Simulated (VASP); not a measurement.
# InReSb2Te (I4mm) in VASP: single point with PBE

Aim: the single point of InReSb2Te with PBE.

Everything below comes from runs of VASP 6.6.1. Logs are shortened: lines on timing, memory, paths and dates and some standing lists are left out, and cuts for length are marked.

### 1 The cell of the first run

It takes space group I4mm (No. 107, tetragonal). Conventional cell: a = 5.334 Å, b = 5.334 Å, c = 9.204 Å, α = 90.00°, β = 90.00°, γ = 90.00°. Within 3.9 Å of In (site symmetry 4mm) lie 1 Re at 2.86 Å and 8 Sb at 3.42 to 3.63 Å and 5 Te at 3.74 to 3.87 Å. Within 3.4 Å of Re (site symmetry 4mm) lie 1 Te at 2.61 Å and 4 Sb at 2.70 Å and 1 In at 2.86 Å. Sb (site symmetry 2mm) has 2 Re at 2.70 Å and 2 Te at 3.11 Å and 4 In at 3.42 to 3.63 Å and 4 Sb at 3.77 Å within 3.8 Å. Te (site symmetry 4mm) has 1 Re at 2.61 Å and 4 Sb at 3.11 Å within 3.4 Å.

The cell was generated, and may not be a known phase.

### 2 Single point, PBE

INCAR

```
PREC = Accurate
ENCUT = 600
EDIFF = 1E-6
ISMEAR = 0
SIGMA = 0.1
LREAL = False
LASPH = True
NELM = 120
ALGO = Normal
ISIF = 2
LWAVE = False
LCHARG = False
GGA = PE
NBANDS = 26
GGA_COMPAT = False
```

KPOINTS

```
regular mesh
0
Gamma
  4 4 4
```

POSCAR

```
InReSb2Te
1.0
   -2.6667692817      2.6667692817      4.6017882450
    2.6667692817     -2.6667692817      4.6017882450
    2.6667692817      2.6667692817     -4.6017882450
In Re Sb Te
1 1 2 1
Direct
    0.6239964583      0.6239964583      0.0000000000
    0.3133131135      0.3133131135      0.0000000000
    0.3569565910      0.8569565910      0.5000000000
    0.8569565910      0.3569565910      0.5000000000
    0.0300267961      0.0300267961      0.0000000000
```

Potentials or basis: VASP PAW PBE potentials, release 64 (In_d, Re, Sb, Te).

On the command line:

```bash
cat potpaw_PBE.64/In_d/POTCAR potpaw_PBE.64/Re/POTCAR potpaw_PBE.64/Sb/POTCAR potpaw_PBE.64/Te/POTCAR > POTCAR
mpirun -np 1 vasp_std > vasp.out
```

OUTCAR:

```text
PREC = Accurate
   ENCUT = 600
   EDIFF = 1E-6
   ISMEAR = 0
   LREAL = False
   LASPH = True
   NELM = 120
   ISIF = 2
   GGA = PE

 ion  position               nearest neighbor table
   1  0.624  0.624  0.000-   2 2.86   4 3.42   3 3.42   3 3.42   4 3.42   3 3.63   4 3.63   3 3.63
                             4 3.63   5 3.74
   2  0.313  0.313  0.000-   5 2.61   3 2.70   4 2.70   3 2.70   4 2.70   1 2.86
   3  0.357  0.857  0.500-   2 2.70   2 2.70   5 3.11   5 3.11   1 3.42   1 3.42   1 3.63   1 3.63
                             4 3.77   4 3.77   4 3.77   4 3.77
   4  0.857  0.357  0.500-   2 2.70   2 2.70   5 3.11   5 3.11   1 3.42   1 3.42   1 3.63   1 3.63
                             3 3.77   3 3.77   3 3.77   3 3.77
   5  0.030  0.030  0.000-   2 2.61   3 3.11   4 3.11   4 3.11   3 3.11   1 3.74

  LATTYP: Found a body centered tetragonal cell.
 ALAT       =     5.3335385634
 C/A-ratio  =     1.7256041895

  Lattice vectors:

 A1 = (  -2.6667692817,   2.6667692817,   4.6017882450)
 A2 = (   2.6667692817,  -2.6667692817,   4.6017882450)
 A3 = (   2.6667692817,   2.6667692817,  -4.6017882450)

Analysis of symmetry for initial positions (statically):
=====================================================================
 Subroutine PRICEL returns:
 Original cell was already a primitive cell.

 Routine SETGRP: Setting up the symmetry group for a
 body centered tetragonal supercell.

 Subroutine GETGRP returns: Found  8 space group operations
 (whereof  8 operations were pure point group operations)
 out of a pool of 16 trial point group operations.

The static configuration has the point symmetry C_4v.

Analysis of symmetry for dynamics (positions and initial velocities):
=====================================================================
 Subroutine PRICEL returns:
 Original cell was already a primitive cell.

 Routine SETGRP: Setting up the symmetry group for a
 body centered tetragonal supercell.

 Subroutine GETGRP returns: Found  8 space group operations
 (whereof  8 operations were pure point group operations)
 out of a pool of 16 trial point group operations.

The dynamic configuration has the point symmetry C_4v.

 Subroutine INISYM returns: Found  8 space group operations
 (whereof  8 operations are pure point group operations),
 and found     1 'primitive' translations

----------------------------------------------------------------------------------------
[... 87 lines left out ...]
   EDIFF  = 0.1E-05   stopping-criterion for ELM
   LREAL  =      F    real-space projection
   EDIFFG = 0.1E-04   stopping-criterion for IOM
   NSW    =      0    number of steps for IOM
   IBRION =     -1    ionic relax: 0-MD 1-quasi-New 2-CG
   NFREE  =      0    steps in history (QN), initial steepest desc. (CG)
   ISIF   =      2    stress and relaxation
   ISYM   =      2    0-nonsym 1-usesym 2-fastsym
   POTIM  = 0.5000    time-step for ionic-motion
   TEBEG  =    0.0;   TEEND  =   0.0 temperature during run
   PSTRESS=    0.0 pullay stress
   NELECT =      36.0000    total number of electrons
   NUPDOWN=      -1.0000    fix difference up-down
   EMIN   =  10.00;   EMAX   =-10.00  energy-range for DOS
   EFERMI =   0.00;   METHOD = LEGACY
   ISMEAR =     0;   SIGMA  =   0.10  broadening in eV -4-tet -1-fermi 0-gaus
   EFERMI_NEDOS =   21; number of points for ismear=-14 and -15
   IALGO  =     38    algorithm
   IMIX   =      4    mixing-type and parameters
     AMIX     =   0.40;   BMIX     =  1.00
     AMIX_MAG =   1.60;   BMIX_MAG =  1.00
  volume/ion in A,a.u.               =      26.18       176.68
  Fermi-wavevector in a.u.,A,eV,Ry     =   1.064608  2.011818 15.420717  1.133391
  Thomas-Fermi vector in A             =   2.200132
   LORBIT       =      0    0 simple, 1 ext, 2 COOP (PROOUT), +10 PAW based schemes
   GGA     = PE    functional components
   LHFCALC =     F    Hartree Fock is set to
   AEXX    =    0.0000 exact exchange contribution
   IVDW    =     0    specifies the selected vdW correction
   LEPSILON=     F    determine dielectric tensor
   LRPA    =     F    only Hartree local field effects (RPA)
 non-spin polarized calculation
 Gauss-broadening in eV      SIGMA  =   0.10
  energy-cutoff  :      600.00
  volume of cell :      130.91
 maximum number of plane-waves:      4392
   NGX = 23   NGY = 23   NGZ = 23

 number of electron      36.0000002 magnetization

 Free energy of the ion-electron system (eV)
  ---------------------------------------------------
  ext. energy  EPLUGINS =         0.00000000
  ---------------------------------------------------
  free energy    TOTEN  =       -24.72835750 eV

  energy without entropy =      -24.69875406  energy(sigma->0) =      -24.71355578

 E-fermi :   7.3369     XC(G=0): -10.2429

 val. band max:        7.3364745103   @ k =   0.5000   0.5000   0.0000
 cond. band min:       7.3652837628   @ k =  -0.2500   0.5000   0.2500
 fundamental gap:      0.0288092525
 Fermi energy:         7.3368708567

 k-point     1 :       0.0000    0.0000    0.0000
  band No.  band energies     occupation
      1      -7.3096      2.00000
      2      -7.2915      2.00000
      3      -7.2498      2.00000
      4      -7.2419      2.00000
      5      -7.2419      2.00000
      6      -5.4529      2.00000
[... 366 lines left out ...]
     25      10.5893      0.00000
     26      10.6293      0.00000

------------------------ aborting loop because EDIFF is reached ----------------------------------------

  FORCE on cell =-STRESS in cart. coord.  units (eV):
  Direction    XX          YY          ZZ          XY          YZ          ZX
  --------------------------------------------------------------------------------------
  -------------------------------------------------------------------------------------
  Total       -0.1330164     -0.1330164      0.0006432      0.0000000      0.0000000      0.0000000
  in kB       -1.6280148     -1.6280148      0.0078718      0.0000000      0.0000000      0.0000000
  external PRESSURE =      -1.0827193 kB  Pullay stress =       0.0000000 kB

 VOLUME and BASIS-vectors are now :
 -----------------------------------------------------------------------------
  energy-cutoff  :      600.00
  volume of cell :      130.91
      direct lattice vectors                 reciprocal lattice vectors
    -2.666769282  2.666769282  4.601788245     0.000000000  0.187492785  0.108653413
     2.666769282 -2.666769282  4.601788245     0.187492785  0.000000000  0.108653413
     2.666769282  2.666769282 -4.601788245     0.187492785  0.187492785  0.000000000

 POSITION                                       TOTAL-FORCE (eV/Angst)
 -----------------------------------------------------------------------------------
      0.00000      0.00000      5.74300        -0.000000     -0.000000      0.021066
      0.00000      0.00000      2.88360         0.000000      0.000000     -0.017466
      2.66677     -0.00000      3.28528        -0.000000      0.000000      0.007867
     -0.00000      2.66677      3.28528         0.000000     -0.000000      0.007867
      0.00000      0.00000      0.27635         0.000000      0.000000     -0.019333
 -----------------------------------------------------------------------------------
    total drift:                               -0.000000     -0.000000      0.000144

  FREE ENERGIE OF THE ION-ELECTRON SYSTEM (eV)
  ---------------------------------------------------
  free  energy   TOTEN  =       -24.7283574979 eV

  energy  without entropy=      -24.6987540612  energy(sigma->0) =      -24.71355578
```

stdout:

```text
POSCAR found type information on POSCAR InReSbTe
 POSCAR found :  4 types and       5 ions
 scaLAPACK will be used
 LDA part: xc-table for (Slater+PW92), standard interpolation
 POSCAR, INCAR and KPOINTS ok, starting setup
 FFT: planning ... GRIDC
 FFT: planning ... GRID_SOFT
 FFT: planning ... GRID
 WAVECAR not read
 entering main loop
```

Wall time 2 min (1 thread of Intel Xeon 8481C, shared host); peak memory 0.36 GiB.

Results:

```
Free energy            : -24.7284 eV
Pressure               : -0.1 GPa
Largest force          : 0.021 eV/Å
Band gap on the k mesh : zero (bands 18 and 19 overlap by 1.64 eV)
```

Forces on the atoms (eV/Å):
```
In   0.000  0.000  0.021
Re   0.000  0.000 -0.017
Sb   0.000  0.000  0.008
Sb   0.000  0.000  0.008
Te   0.000  0.000 -0.019
```

Stress tensor (GPa, compression positive):
```
-0.16  0.00  0.00
 0.00 -0.16  0.00
 0.00  0.00  0.00
```

Caveat: spin-orbit coupling is left out, which moves the levels of the heavy elements.

The gap in the log of VASP goes by the Fermi energy; the results here count the filled bands.